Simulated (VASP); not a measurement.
# RuC2 (P3_121) in VASP: single point with PBE

Aim: the single point of RuC2 with PBE.

All numbers are computed with VASP 6.6.1; they aren't measurements. Logs are shortened: lines on timing, memory, paths and dates and some standing lists are left out, and cuts for length are marked.

### 1 The cell of the first run

It takes space group P3_121 (No. 152, trigonal). Conventional cell: a = 4.796 Å, b = 4.796 Å, c = 5.276 Å, α = 90.00°, β = 90.00°, γ = 120.00°. Within 2.1 Å of Ru (site symmetry 2) lie 4 C at 1.57 Å. C (site symmetry 1) has 2 Ru at 1.57 Å within 2.1 Å.

### 2 Single point, PBE

INCAR

```
PREC = Accurate ; ENCUT = 520
EDIFF = 1E-6 ; ISMEAR = 0
SIGMA = 0.1 ; LREAL = False
LASPH = True ; NELM = 80
ALGO = Normal ; ISIF = 2
LWAVE = False ; LCHARG = True
GGA = PE ; LELF = True
LVHAR = True ; NBANDS = 43
```

KPOINTS

```
regular mesh
0
Gamma
  6 6 4
```

POSCAR

```
RuC2
1.0
    4.7960548599      0.0000000000      0.0000000000
   -2.3980274299      4.1535053466      0.0000000000
    0.0000000000      0.0000000000      5.2763449898
Ru C
3 6
Direct
    0.4650000000      0.0000000000      0.3333333333
    0.0000000000      0.4650000000      0.6666666667
    0.5350000000      0.5350000000      0.0000000000
    0.4150000000      0.2720000000      0.2130000000
    0.7280000000      0.1430000000      0.5463333333
    0.8570000000      0.5850000000      0.8796666667
    0.2720000000      0.4150000000      0.7870000000
    0.1430000000      0.7280000000      0.4536666667
    0.5850000000      0.8570000000      0.1203333333
```

Potentials or basis: VASP PAW PBE potentials, release 64 (Ru_pv, C).

On the command line:

```console
> cat potpaw_PBE.64/Ru_pv/POTCAR potpaw_PBE.64/C/POTCAR > POTCAR
> mpirun -np 1 vasp_std > vasp.out
```

OUTCAR:

```text
PREC = Accurate
   ENCUT = 520
   EDIFF = 1E-6
   ISMEAR = 0
   LREAL = False
   LASPH = True
   NELM = 80
   ISIF = 2
   GGA = PE

 ion  position               nearest neighbor table
   1  0.465  0.000  0.333-   9 1.57   5 1.57   4 1.57   8 1.57   3 2.99   3 2.99   2 2.99   2 2.99

   2  0.000  0.465  0.667-   6 1.57   8 1.57   7 1.57   5 1.57   3 2.99   3 2.99   1 2.99   1 2.99

   3  0.535  0.535  0.000-   4 1.57   7 1.57   9 1.57   6 1.57   1 2.99   1 2.99   2 2.99   2 2.99

   4  0.415  0.272  0.213-   3 1.57   1 1.57
   5  0.728  0.143  0.546-   1 1.57   2 1.57
   6  0.857  0.585  0.880-   2 1.57   3 1.57
   7  0.272  0.415  0.787-   3 1.57   2 1.57
   8  0.143  0.728  0.454-   2 1.57   1 1.57
   9  0.585  0.857  0.120-   1 1.57   3 1.57

  LATTYP: Found a hexagonal cell.
 ALAT       =     4.7960548599
 C/A-ratio  =     1.1001427515

  Lattice vectors:

 A1 = (   4.7960548599,   0.0000000000,   0.0000000000)
 A2 = (  -2.3980274299,   4.1535053466,   0.0000000000)
 A3 = (   0.0000000000,   0.0000000000,   5.2763449898)

Analysis of symmetry for initial positions (statically):
=====================================================================
 Subroutine PRICEL returns:
 Original cell was already a primitive cell.

 Routine SETGRP: Setting up the symmetry group for a
 hexagonal supercell.

 Subroutine GETGRP returns: Found  6 space group operations
 (whereof  2 operations were pure point group operations)
 out of a pool of 24 trial point group operations.

The static configuration has the point symmetry C_2 .
 The point group associated with its full space group is D_3 .

Analysis of symmetry for dynamics (positions and initial velocities):
=====================================================================
 Subroutine PRICEL returns:
 Original cell was already a primitive cell.

 Routine SETGRP: Setting up the symmetry group for a
 hexagonal supercell.

 Subroutine GETGRP returns: Found  6 space group operations
 (whereof  2 operations were pure point group operations)
 out of a pool of 24 trial point group operations.

The dynamic configuration has the point symmetry C_2 .
 The point group associated with its full space group is D_3 .

 Subroutine INISYM returns: Found  6 space group operations
 (whereof  2 operations are pure point group operations),
 and found     1 'primitive' translations

----------------------------------------------------------------------------------------

                                     Primitive cell

  volume of cell :     105.1071

  direct lattice vectors                    reciprocal lattice vectors
     4.796054860  0.000000000  0.000000000     0.208504704  0.120380247  0.000000000
    -2.398027430  4.153505347  0.000000000     0.000000000  0.240760494  0.000000000
     0.000000000  0.000000000  5.276344990     0.000000000  0.000000000  0.189525136

  length of vectors
     4.796054860  4.796054860  5.276344990     0.240760494  0.240760494  0.189525136

  position of ions in fractional coordinates (direct lattice)
     0.465000000  0.000000000  0.333333333
     0.000000000  0.465000000  0.666666667
     0.535000000  0.535000000  0.000000000
     0.415000000  0.272000000  0.213000000
     0.728000000  0.143000000  0.546333333
     0.857000000  0.585000000  0.879666667
     0.272000000  0.415000000  0.787000000
     0.143000000  0.728000000  0.453666667
     0.585000000  0.857000000  0.120333333

  ion indices of the primitive-cell ions
   primitive index   ion index
                 1           1
                 2           2
                 3           3
                 4           4
                 5           5
                 6           6
                 7           7
                 8           8
                 9           9

----------------------------------------------------------------------------------------

 KPOINTS: regular mesh

Automatic generation of k-mesh.
 Grid dimensions read from file:
 generate k-points for:    6    6    4

 Generating k-lattice:

  Cartesian coordinates                     Fractional coordinates (reciprocal lattice)
     0.034750784  0.020063375  0.000000000     0.166666667  0.000000000  0.000000000
     0.000000000  0.040126749  0.000000000     0.000000000  0.166666667  0.000000000
     0.000000000  0.000000000  0.047381284     0.000000000  0.000000000  0.250000000

  Length of vectors
     0.040126749  0.040126749  0.047381284

  Shift w.r.t. Gamma in fractional coordinates (k-lattice)
     0.000000000  0.000000000  0.000000000

 Subroutine IBZKPT returns following result:
 ===========================================

 Found     24 irreducible k-points:

 Following reciprocal coordinates:
            Coordinates               Weight
  0.000000  0.000000  0.000000      1.000000
  0.166667  0.000000  0.000000      6.000000
  0.333333  0.000000  0.000000      6.000000
  0.500000  0.000000  0.000000      3.000000
  0.166667  0.166667  0.000000      6.000000
  0.333333  0.166667  0.000000     12.000000
[... 16 lines left out ...]
  0.333333  0.166667  0.500000     12.000000
  0.333333  0.333333  0.500000      2.000000
   k-points           NKPTS =     24   k-points in BZ     NKDIM =     24   number of bands    NBANDS=     43
   number of dos      NEDOS =    301   number of ions     NIONS =      9
   total plane-waves  NPLWV =  51840
   dimension x,y,z NGX =    36 NGY =   36 NGZ =   40
   dimension x,y,z NGXF=    72 NGYF=   72 NGZF=   80
   ions per type =               3   6
   NGX,Y,Z   is equivalent  to a cutoff of  12.48, 12.48, 12.60 a.u.
   NGXF,Y,Z  is equivalent  to a cutoff of  24.96, 24.96, 25.21 a.u.
 SYSTEM =  unknown system
   PREC   = accura    normal or accurate (medium, high low for compatibility)
   ISTART =      0    job   : 0-new  1-cont  2-samecut
   ICHARG =      2    charge: 1-file 2-atom 10-const
   ISPIN  =      1    spin polarized calculation?
   LNONCOLLINEAR =      F non collinear calculations
   LSORBIT =      F    spin-orbit coupling
   LASPH  =      T    aspherical Exc in radial PAW
   ENCUT  =  520.0 eV  38.22 Ry    6.18 a.u.   8.92  8.92  9.81*2*pi/ulx,y,z
   NELM   =     80;   NELMIN=  2; NELMDL= -5     # of ELM steps
   EDIFF  = 0.1E-05   stopping-criterion for ELM
   LREAL  =      F    real-space projection
   EDIFFG = 0.1E-04   stopping-criterion for IOM
   NSW    =      0    number of steps for IOM
   IBRION =     -1    ionic relax: 0-MD 1-quasi-New 2-CG
   NFREE  =      0    steps in history (QN), initial steepest desc. (CG)
   ISIF   =      2    stress and relaxation
   ISYM   =      2    0-nonsym 1-usesym 2-fastsym
   POTIM  = 0.5000    time-step for ionic-motion
   TEBEG  =    0.0;   TEEND  =   0.0 temperature during run
   PSTRESS=    0.0 pullay stress
   NELECT =      66.0000    total number of electrons
   NUPDOWN=      -1.0000    fix difference up-down
   EMIN   =  10.00;   EMAX   =-10.00  energy-range for DOS
   EFERMI =   0.00;   METHOD = LEGACY
   ISMEAR =     0;   SIGMA  =   0.10  broadening in eV -4-tet -1-fermi 0-gaus
   EFERMI_NEDOS =   21; number of points for ismear=-14 and -15
   IALGO  =     38    algorithm
   IMIX   =      4    mixing-type and parameters
     AMIX     =   0.40;   BMIX     =  1.00
     AMIX_MAG =   1.60;   BMIX_MAG =  1.00
  volume/ion in A,a.u.               =      11.68        78.81
  Fermi-wavevector in a.u.,A,eV,Ry     =   1.401884  2.649177 26.739244  1.965279
  Thomas-Fermi vector in A             =   2.524701
   LORBIT       =      0    0 simple, 1 ext, 2 COOP (PROOUT), +10 PAW based schemes
   GGA     = PE    functional components
   LHFCALC =     F    Hartree Fock is set to
   AEXX    =    0.0000 exact exchange contribution
   IVDW    =     0    specifies the selected vdW correction
   LEPSILON=     F    determine dielectric tensor
   LRPA    =     F    only Hartree local field effects (RPA)
 non-spin polarized calculation
 Gauss-broadening in eV      SIGMA  =   0.10
  energy-cutoff  :      520.00
  volume of cell :      105.11
 maximum number of plane-waves:      2869
   NGX = 17   NGY = 17   NGZ = 19

 number of electron      65.9999998 magnetization

 Free energy of the ion-electron system (eV)
  ---------------------------------------------------
  ext. energy  EPLUGINS =         0.00000000
  ---------------------------------------------------
  free energy    TOTEN  =       -43.80434528 eV

  energy without entropy =      -43.78056249  energy(sigma->0) =      -43.79245388

 E-fermi :   6.6186     XC(G=0): -10.9585

 val. band max:        6.6157550185   @ k =   0.0000   0.0000   0.2500
 cond. band min:       6.6461939053   @ k =   0.3333   0.1667   0.5000
 fundamental gap:      0.0304388868
 Fermi energy:         6.6185937129

 k-point     1 :       0.0000    0.0000    0.0000
  band No.  band energies     occupation
      1     -38.6003      2.00000
      2     -38.5529      2.00000
      3     -38.5529      2.00000
      4     -38.4397      2.00000
      5     -38.4397      2.00000
      6     -38.4373      2.00000
[... 35 lines left out ...]
     42      11.9248      0.00000
     43      12.1534      0.00000

 k-point     2 :       0.1667    0.0000    0.0000
  band No.  band energies     occupation
      1     -38.5967      2.00000
      2     -38.5539      2.00000
      3     -38.5527      2.00000
      4     -38.4552      2.00000
      5     -38.4398      2.00000
      6     -38.4231      2.00000
[... 35 lines left out ...]
     42      12.4045      0.00000
     43      12.6988      0.00000

 k-point     3 :       0.3333    0.0000    0.0000
  band No.  band energies     occupation
      1     -38.5887      2.00000
      2     -38.5558      2.00000
      3     -38.5530      2.00000
      4     -38.4664      2.00000
      5     -38.4373      2.00000
      6     -38.4151      2.00000
[... 919 lines left out ...]
      6     -38.4189      2.00000
[... 35 lines left out ...]
     42      12.8410      0.00000
     43      13.6478      0.00000

 k-point    24 :       0.3333    0.3333    0.5000
  band No.  band energies     occupation
      1     -38.5999      2.00000
      2     -38.5530      2.00000
      3     -38.5530      2.00000
      4     -38.4396      2.00000
      5     -38.4396      2.00000
      6     -38.4163      2.00000
[... 35 lines left out ...]
     42      12.3484      0.00000
     43      13.7658      0.00000

------------------------ aborting loop because EDIFF is reached ----------------------------------------

  FORCE on cell =-STRESS in cart. coord.  units (eV):
  Direction    XX          YY          ZZ          XY          YZ          ZX
  --------------------------------------------------------------------------------------
  -------------------------------------------------------------------------------------
  Total      107.0964053    107.0964053    109.7435660      0.0000000      0.0000000     -0.0000000
  in kB     1632.5007011   1632.5007011   1672.8521188      0.0000000      0.0000000     -0.0000000
  external PRESSURE =    1645.9511737 kB  Pullay stress =       0.0000000 kB

 VOLUME and BASIS-vectors are now :
 -----------------------------------------------------------------------------
  energy-cutoff  :      520.00
  volume of cell :      105.11
      direct lattice vectors                 reciprocal lattice vectors
     4.796054860  0.000000000  0.000000000     0.208504704  0.120380247  0.000000000
    -2.398027430  4.153505347  0.000000000     0.000000000  0.240760494  0.000000000
     0.000000000  0.000000000  5.276344990     0.000000000  0.000000000  0.189525136

 POSITION                                       TOTAL-FORCE (eV/Angst)
 -----------------------------------------------------------------------------------
      2.23017      0.00000      1.75878        -1.979021     -0.000000     -0.000000
     -1.11508      1.93138      3.51756         0.989511     -1.713883      0.000000
      1.28294      2.22213      0.00000         0.989511      1.713883      0.000000
      1.33810      1.12975      1.12386        -7.624864     -0.300836      5.008922
      3.14861      0.59395      2.88264         4.072963     -6.452908      5.008922
      2.70737      2.42980      4.64142         3.551900      6.753744      5.008922
      0.30935      1.72370      4.15248         3.551900     -6.753744     -5.008922
     -1.05993      3.02375      2.39370        -7.624864      0.300836     -5.008922
      0.75058      3.55955      0.63492         4.072963      6.452908     -5.008922
 -----------------------------------------------------------------------------------
    total drift:                               -0.000012     -0.000020     -0.000000

  FREE ENERGIE OF THE ION-ELECTRON SYSTEM (eV)
  ---------------------------------------------------
  free  energy   TOTEN  =       -43.8043452780 eV

  energy  without entropy=      -43.7805624859  energy(sigma->0) =      -43.79245388
```

It took 98 s on 1 thread of AMD EPYC 7R13 (Zen 3), shared host; peak memory 0.23 GiB.

What came out:

- Free energy: -43.8043 eV
- Pressure: 164.6 GPa
- Largest force: 9.128 eV/Å
- Band gap on the k mesh: zero (bands 33 and 34 overlap by 0.44 eV)

Forces in eV/Å, atoms in the order of the input:
```
Ru  -1.979  0.000  0.000
Ru   0.990 -1.714  0.000
Ru   0.990  1.714  0.000
C   -7.625 -0.301  5.009
C    4.073 -6.453  5.009
C    3.552  6.754  5.009
C    3.552 -6.754 -5.009
C   -7.625  0.301 -5.009
C    4.073  6.453 -5.009
```

Stress tensor (GPa, compression positive):
```
163.25   0.00   0.00
  0.00 163.25   0.00
  0.00   0.00 167.29
```

Caveat: the cell stands under pressure; forces of over 1 eV/Å act on the atoms, so gaps and moduli don't describe the material at rest.

The gap in the log of VASP goes by the Fermi energy; the results here count the filled bands.